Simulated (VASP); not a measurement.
# BiB (P6_3mc) in VASP: notebook

Runs on BiB. Level: PBEsol. Tasks: single point.

All numbers are computed with VASP 6.6.1; they aren't measurements. Logs are shortened: lines on timing, memory, paths and dates and some standing lists are left out, and cuts for length are marked.

### 1 The cell of the first run

Symmetry: P6_3mc, No. 186, hexagonal system. Conventional cell: a = 3.866 Å, b = 3.866 Å, c = 6.375 Å, α = 90.00°, β = 90.00°, γ = 120.00°. Within 3.1 Å of B (site symmetry 3m) lie 4 Bi at 2.37 to 2.39 Å. Bi (site symmetry 3m) has 4 B at 2.37 to 2.39 Å within 3.1 Å.

### 2 Single point, PBEsol

INCAR

```
ALGO     = Normal         # electronic algorithm
EDIFF    = 1E-6           # SCF threshold, eV
ENCUT    = 500            # plane-wave cutoff, eV
GGA      = PS             # functional
GGA_COMPAT= F            
ISIF     = 2              # what is computed and relaxed
ISMEAR   = 1              # smearing method
LASPH    = T              # aspherical terms in the spheres
LCHARG   = F              # write CHGCAR
LREAL    = F              # projectors in reciprocal space
LWAVE    = F              # write WAVECAR
NBANDS   = 26             # bands
NELM     = 120            # most SCF steps
PREC     = Accurate       # precision mode
SIGMA    = 0.001          # smearing width, eV
```

KPOINTS

```
k-points
0
Gamma
  6 6 4
```

POSCAR

```
BiB
1.0
    3.8655765066      0.0000000000      0.0000000000
   -1.9327882533      3.3476874550      0.0000000000
    0.0000000000      0.0000000000      6.3754468436
B Bi
2 2
Direct
    0.3333333333      0.6666666667      0.0002433706
    0.6666666667      0.3333333333      0.5002433706
    0.3333333333      0.6666666667      0.3747566294
    0.6666666667      0.3333333333      0.8747566294
```

Potentials or basis: VASP PAW PBE potentials, release 64 (B, Bi_d).

On the command line:

```sh
$ cat potpaw_PBE.64/B/POTCAR potpaw_PBE.64/Bi_d/POTCAR > POTCAR
$ mpirun -np 1 vasp_std > vasp.out
```

OUTCAR:

```text
EDIFF = 1E-6
   ENCUT = 500
   GGA = PS
   ISIF = 2
   ISMEAR = 1
   LASPH = T
   LREAL = F
   NELM = 120
   PREC = Accurate

 ion  position               nearest neighbor table
   1  0.333  0.667  0.000-   4 2.37   4 2.37   4 2.37   3 2.39
   2  0.667  0.333  0.500-   3 2.37   3 2.37   3 2.37   4 2.39
   3  0.333  0.667  0.375-   2 2.37   2 2.37   2 2.37   1 2.39   4 3.89   4 3.89   4 3.89   4 3.89
                             4 3.89   4 3.89
   4  0.667  0.333  0.875-   1 2.37   1 2.37   1 2.37   2 2.39   3 3.89   3 3.89   3 3.89   3 3.89
                             3 3.89   3 3.89

  LATTYP: Found a hexagonal cell.
 ALAT       =     3.8655765066
 C/A-ratio  =     1.6492874563

  Lattice vectors:

 A1 = (   3.8655765066,   0.0000000000,   0.0000000000)
 A2 = (  -1.9327882533,   3.3476874550,   0.0000000000)
 A3 = (   0.0000000000,   0.0000000000,   6.3754468436)

Analysis of symmetry for initial positions (statically):
=====================================================================
 Subroutine PRICEL returns:
 Original cell was already a primitive cell.

 Routine SETGRP: Setting up the symmetry group for a
 hexagonal supercell.

 Subroutine GETGRP returns: Found 12 space group operations
 (whereof  6 operations were pure point group operations)
 out of a pool of 24 trial point group operations.

The static configuration has the point symmetry C_3v.
 The point group associated with its full space group is C_6v.

Analysis of symmetry for dynamics (positions and initial velocities):
=====================================================================
 Subroutine PRICEL returns:
 Original cell was already a primitive cell.

 Routine SETGRP: Setting up the symmetry group for a
 hexagonal supercell.

 Subroutine GETGRP returns: Found 12 space group operations
 (whereof  6 operations were pure point group operations)
 out of a pool of 24 trial point group operations.

The dynamic configuration has the point symmetry C_3v.
 The point group associated with its full space group is C_6v.

 Subroutine INISYM returns: Found 12 space group operations
 (whereof  6 operations are pure point group operations),
 and found     1 'primitive' translations

----------------------------------------------------------------------------------------

                                     Primitive cell

  volume of cell :      82.5030

  direct lattice vectors                    reciprocal lattice vectors
     3.865576507  0.000000000  0.000000000     0.258693625  0.149356834  0.000000000
    -1.932788253  3.347687455  0.000000000     0.000000000  0.298713668  0.000000000
     0.000000000  0.000000000  6.375446844     0.000000000  0.000000000  0.156851751

  length of vectors
     3.865576507  3.865576507  6.375446844     0.298713668  0.298713668  0.156851751

  position of ions in fractional coordinates (direct lattice)
     0.333333333  0.666666667  0.000243371
     0.666666667  0.333333333  0.500243371
     0.333333333  0.666666667  0.374756629
     0.666666667  0.333333333  0.874756629

  ion indices of the primitive-cell ions
   primitive index   ion index
                 1           1
                 2           2
                 3           3
                 4           4

----------------------------------------------------------------------------------------

 KPOINTS: k-points

Automatic generation of k-mesh.
 Grid dimensions read from file:
 generate k-points for:    6    6    4

 Generating k-lattice:

  Cartesian coordinates                     Fractional coordinates (reciprocal lattice)
     0.043115604  0.024892806  0.000000000     0.166666667 -0.000000000  0.000000000
     0.000000000  0.049785611  0.000000000     0.000000000  0.166666667  0.000000000
     0.000000000  0.000000000  0.039212938     0.000000000  0.000000000  0.250000000

  Length of vectors
     0.049785611  0.049785611  0.039212938

  Shift w.r.t. Gamma in fractional coordinates (k-lattice)
     0.000000000  0.000000000  0.000000000

 Subroutine IBZKPT returns following result:
 ===========================================

 Found     21 irreducible k-points:

 Following reciprocal coordinates:
            Coordinates               Weight
  0.000000  0.000000  0.000000      1.000000
  0.166667  0.000000  0.000000      6.000000
  0.333333  0.000000  0.000000      6.000000
  0.500000  0.000000  0.000000      3.000000
  0.166667  0.166667  0.000000      6.000000
  0.333333  0.166667  0.000000     12.000000
[... 13 lines left out ...]
  0.333333  0.166667  0.500000     12.000000
  0.333333  0.333333  0.500000      2.000000
   k-points           NKPTS =     21   k-points in BZ     NKDIM =     21   number of bands    NBANDS=     26
   number of dos      NEDOS =    301   number of ions     NIONS =      4
   total plane-waves  NPLWV =  37632
   dimension x,y,z NGX =    28 NGY =   28 NGZ =   48
   dimension x,y,z NGXF=    56 NGYF=   56 NGZF=   96
   ions per type =               2   2
   NGX,Y,Z   is equivalent  to a cutoff of  12.04, 12.04, 12.52 a.u.
   NGXF,Y,Z  is equivalent  to a cutoff of  24.08, 24.08, 25.03 a.u.
 SYSTEM =  unknown system
   PREC   = accura    normal or accurate (medium, high low for compatibility)
   ISTART =      0    job   : 0-new  1-cont  2-samecut
   ICHARG =      2    charge: 1-file 2-atom 10-const
   ISPIN  =      1    spin polarized calculation?
   LNONCOLLINEAR =      F non collinear calculations
   LSORBIT =      F    spin-orbit coupling
   LASPH  =      T    aspherical Exc in radial PAW
   ENCUT  =  500.0 eV  36.75 Ry    6.06 a.u.   7.05  7.05 11.62*2*pi/ulx,y,z
   NELM   =    120;   NELMIN=  2; NELMDL= -5     # of ELM steps
   EDIFF  = 0.1E-05   stopping-criterion for ELM
   LREAL  =      F    real-space projection
   EDIFFG = 0.1E-04   stopping-criterion for IOM
   NSW    =      0    number of steps for IOM
   IBRION =     -1    ionic relax: 0-MD 1-quasi-New 2-CG
   NFREE  =      0    steps in history (QN), initial steepest desc. (CG)
   ISIF   =      2    stress and relaxation
   ISYM   =      2    0-nonsym 1-usesym 2-fastsym
   POTIM  = 0.5000    time-step for ionic-motion
   TEBEG  =    0.0;   TEEND  =   0.0 temperature during run
   PSTRESS=    0.0 pullay stress
   NELECT =      36.0000    total number of electrons
   NUPDOWN=      -1.0000    fix difference up-down
   EMIN   =  10.00;   EMAX   =-10.00  energy-range for DOS
   EFERMI =   0.00;   METHOD = LEGACY
   ISMEAR =     1;   SIGMA  =   0.00  broadening in eV -4-tet -1-fermi 0-gaus
   EFERMI_NEDOS =   21; number of points for ismear=-14 and -15
   IALGO  =     38    algorithm
   IMIX   =      4    mixing-type and parameters
     AMIX     =   0.40;   BMIX     =  1.00
     AMIX_MAG =   1.60;   BMIX_MAG =  1.00
  volume/ion in A,a.u.               =      20.63       139.19
  Fermi-wavevector in a.u.,A,eV,Ry     =   1.241707  2.346486 20.977950  1.541836
  Thomas-Fermi vector in A             =   2.376093
   LORBIT       =      0    0 simple, 1 ext, 2 COOP (PROOUT), +10 PAW based schemes
   GGA     = PS    functional components
   LHFCALC =     F    Hartree Fock is set to
   AEXX    =    0.0000 exact exchange contribution
   IVDW    =     0    specifies the selected vdW correction
   LEPSILON=     F    determine dielectric tensor
   LRPA    =     F    only Hartree local field effects (RPA)
 non-spin polarized calculation
 Methfessel and Paxton  Order N= 1 SIGMA  =   0.00
  energy-cutoff  :      500.00
  volume of cell :       82.50
 maximum number of plane-waves:      2118
   NGX = 15   NGY = 15   NGZ = 23

 number of electron      36.0000000 magnetization

 Free energy of the ion-electron system (eV)
  ---------------------------------------------------
  ext. energy  EPLUGINS =         0.00000000
  ---------------------------------------------------
  free energy    TOTEN  =       -19.46238337 eV

  energy without entropy =      -19.46238337  energy(sigma->0) =      -19.46238337

 E-fermi :   7.1783     XC(G=0): -10.2137

 val. band max:        7.1527582199   @ k =   0.0000   0.0000   0.0000
 cond. band min:       7.1993348028   @ k =   0.0000   0.0000   0.0000
 fundamental gap:      0.0465765828
 Fermi energy:         7.1783249685

 k-point     1 :       0.0000    0.0000    0.0000
  band No.  band energies     occupation
      1     -16.0343      2.00000
      2     -16.0289      2.00000
      3     -16.0227      2.00000
      4     -16.0227      2.00000
      5     -16.0099      2.00000
      6     -16.0099      2.00000
[... 18 lines left out ...]
     25      11.9360      0.00000
     26      12.8336      0.00000

 k-point     2 :       0.1667    0.0000    0.0000
  band No.  band energies     occupation
      1     -16.0383      2.00000
      2     -16.0251      2.00000
      3     -16.0209      2.00000
      4     -16.0120      2.00000
      5     -15.9973      2.00000
      6     -15.9946      2.00000
[... 18 lines left out ...]
     25      12.9018      0.00000
     26      13.2967      0.00000

 k-point     3 :       0.3333    0.0000    0.0000
  band No.  band energies     occupation
      1     -16.0543      2.00000
      2     -16.0281      2.00000
      3     -16.0056      2.00000
      4     -16.0029      2.00000
      5     -15.9760      2.00000
      6     -15.9667      2.00000
[... 18 lines left out ...]
     25      13.5607      0.00000
     26      14.2951      0.00000

 k-point     4 :       0.5000    0.0000    0.0000
  band No.  band energies     occupation
      1     -16.0616      2.00000
      2     -16.0325      2.00000
      3     -16.0031      2.00000
      4     -16.0012      2.00000
      5     -15.9702      2.00000
      6     -15.9613      2.00000
[... 18 lines left out ...]
     25      14.2734      0.00000
     26      14.9715      0.00000

 k-point     5 :       0.1667    0.1667    0.0000
  band No.  band energies     occupation
      1     -16.0369      2.00000
      2     -16.0312      2.00000
      3     -16.0088      2.00000
      4     -16.0067      2.00000
      5     -15.9833      2.00000
      6     -15.9760      2.00000
[... 18 lines left out ...]
     25      13.3847      0.00000
     26      13.8725      0.00000

 k-point     6 :       0.3333    0.1667    0.0000
  band No.  band energies     occupation
      1     -16.0445      2.00000
      2     -16.0260      2.00000
      3     -16.0103      2.00000
      4     -15.9929      2.00000
      5     -15.9712      2.00000
      6     -15.9643      2.00000
[... 340 lines left out ...]
 k-point    18 :       0.5000    0.0000    0.5000
  band No.  band energies     occupation
      1     -16.0500      2.00000
      2     -16.0500      2.00000
      3     -15.9959      2.00000
      4     -15.9959      2.00000
      5     -15.9761      2.00000
      6     -15.9761      2.00000
[... 18 lines left out ...]
     25      13.5941      0.00000
     26      13.5941      0.00000

 k-point    19 :       0.1667    0.1667    0.5000
  band No.  band energies     occupation
      1     -16.0369      2.00000
      2     -16.0369      2.00000
      3     -16.0020      2.00000
      4     -16.0020      2.00000
      5     -15.9864      2.00000
      6     -15.9864      2.00000
[... 18 lines left out ...]
     25      12.8228      0.00000
     26      12.8228      0.00000

 k-point    20 :       0.3333    0.1667    0.5000
  band No.  band energies     occupation
      1     -16.0389      2.00000
      2     -16.0389      2.00000
      3     -15.9915      2.00000
      4     -15.9915      2.00000
      5     -15.9809      2.00000
      6     -15.9809      2.00000
[... 18 lines left out ...]
     25      13.6170      0.00000
     26      13.6170      0.00000

 k-point    21 :       0.3333    0.3333    0.5000
  band No.  band energies     occupation
      1     -16.0302      2.00000
      2     -16.0302      2.00000
      3     -15.9874      2.00000
      4     -15.9874      2.00000
      5     -15.9778      2.00000
      6     -15.9778      2.00000
[... 18 lines left out ...]
     25      14.1706      0.00000
     26      14.1706      0.00000

------------------------ aborting loop because EDIFF is reached ----------------------------------------

  FORCE on cell =-STRESS in cart. coord.  units (eV):
  Direction    XX          YY          ZZ          XY          YZ          ZX
  --------------------------------------------------------------------------------------
  -------------------------------------------------------------------------------------
  Total       -0.7924374     -0.7924374     -0.9610838      0.0000000      0.0000000     -0.0000000
  in kB      -15.3888347    -15.3888347    -18.6638835      0.0000000      0.0000000     -0.0000000
  external PRESSURE =     -16.4805176 kB  Pullay stress =       0.0000000 kB

 VOLUME and BASIS-vectors are now :
 -----------------------------------------------------------------------------
  energy-cutoff  :      500.00
  volume of cell :       82.50
      direct lattice vectors                 reciprocal lattice vectors
     3.865576507  0.000000000  0.000000000     0.258693625  0.149356834  0.000000000
    -1.932788253  3.347687455  0.000000000     0.000000000  0.298713668  0.000000000
     0.000000000  0.000000000  6.375446844     0.000000000  0.000000000  0.156851751

 POSITION                                       TOTAL-FORCE (eV/Angst)
 -----------------------------------------------------------------------------------
     -0.00000      2.23179      0.00155         0.000000     -0.000000     -0.009788
      1.93279      1.11590      3.18928        -0.000000     -0.000000     -0.009788
     -0.00000      2.23179      2.38924        -0.000000      0.000000      0.009788
      1.93279      1.11590      5.57696         0.000000      0.000000      0.009788
 -----------------------------------------------------------------------------------
    total drift:                               -0.000000      0.000000      0.000228

  FREE ENERGIE OF THE ION-ELECTRON SYSTEM (eV)
  ---------------------------------------------------
  free  energy   TOTEN  =       -19.4623833665 eV

  energy  without entropy=      -19.4623833665  energy(sigma->0) =      -19.46238337
```

Wall time 28 s (1 thread of Intel Xeon (Emerald Rapids), shared host); peak memory 0.2 GiB.

Results:

```yaml
Free_energy: -19.4624 eV
Pressure: -1.6 GPa
Largest_force: 0.010 eV/Å
Band_gap_on_the_k_mesh: 0.05 eV
```

Forces on the atoms (eV/Å):
```
B    0.000  0.000 -0.010
B    0.000  0.000 -0.010
Bi   0.000  0.000  0.010
Bi   0.000  0.000  0.010
```

Levels at points of the mesh, in eV from the valence-band top:
| k point | band 15 | band 16 | band 17 | band 18 | band 19 | band 20 | band 21 | band 22 |
| --- | --- | --- | --- | --- | --- | --- | --- | --- |
| (0.00, 0.00, 0.00) | -1.73 | -0.23 | 0.00 | 0.00 | 0.05 | 0.36 | 2.49 | 2.49 |
| (0.50, 0.00, 0.00) | -5.17 | -3.57 | -3.20 | -1.73 | 0.53 | 1.62 | 3.10 | 4.05 |
| (0.00, 0.00, 0.50) | -1.04 | -1.04 | -1.04 | -1.04 | 0.72 | 0.72 | 3.61 | 3.61 |
| (0.50, 0.00, 0.50) | -2.88 | -2.88 | -2.80 | -2.80 | 0.55 | 0.55 | 2.25 | 2.25 |

Caveat: the structure was generated, so it needn't be the stable form of BiB; the PAW data sets were made with another functional, which shifts forces and pressure a little; spin-orbit coupling is left out, which moves the levels of the heavy elements. A k mesh can miss the band edges.

### 3 Single point, PBEsol

INCAR

```
ALGO = Normal
EDIFF = 1E-6
ENCUT = 500
GGA = PS
GGA_COMPAT = F
ISIF = 2
ISMEAR = 1
LASPH = T
LCHARG = F
LREAL = F
LWAVE = F
NBANDS = 26
NELM = 120
PREC = Accurate
SIGMA = 0.2
```

KPOINTS is that of step 2.

POSCAR is that of step 2.

Potentials or basis: VASP PAW PBE potentials, release 64 (B, Bi_d).

On the command line:

```sh
$ cat potpaw_PBE.64/B/POTCAR potpaw_PBE.64/Bi_d/POTCAR > POTCAR
$ mpirun -np 1 vasp_std > vasp.out
```

Run time: 26 s. Hardware: 1 thread of Intel Xeon 8481C, shared host; peak memory 0.2 GiB.

It converged, with:

* Free energy: -19.4627 eV
* Pressure: -1.6 GPa
* Largest force: 0.013 eV/Å
* Band gap on the k mesh: 0.05 eV

Forces on the atoms (eV/Å):
```
B    0.000  0.000 -0.013
B    0.000  0.000 -0.013
Bi   0.000  0.000  0.013
Bi   0.000  0.000  0.013
```

Stress tensor (GPa, compression positive):
```
-1.42  0.00  0.00
 0.00 -1.42  0.00
 0.00  0.00 -1.99
```

Levels at points of the mesh, in eV from the valence-band top:
```
           k point  band 16  band 17  band 18  band 19  band 20  band 21
(0.00, 0.00, 0.00)    -0.23     0.00     0.00     0.05     0.36     2.49
(0.50, 0.00, 0.00)    -3.57    -3.20    -1.73     0.53     1.62     3.10
(0.00, 0.00, 0.50)    -1.04    -1.04    -1.04     0.72     0.72     3.61
(0.50, 0.00, 0.50)    -2.88    -2.80    -2.80     0.55     0.55     2.25
```

Caveat: the smearing spreads over this small gap; the structure was generated, so it needn't be the stable form of BiB; the PAW data sets were made with another functional, which shifts forces and pressure a little; spin-orbit coupling is left out, which moves the levels of the heavy elements. A k mesh can miss the band edges.

The gap in the log of VASP goes by the Fermi energy; the results here count the filled bands.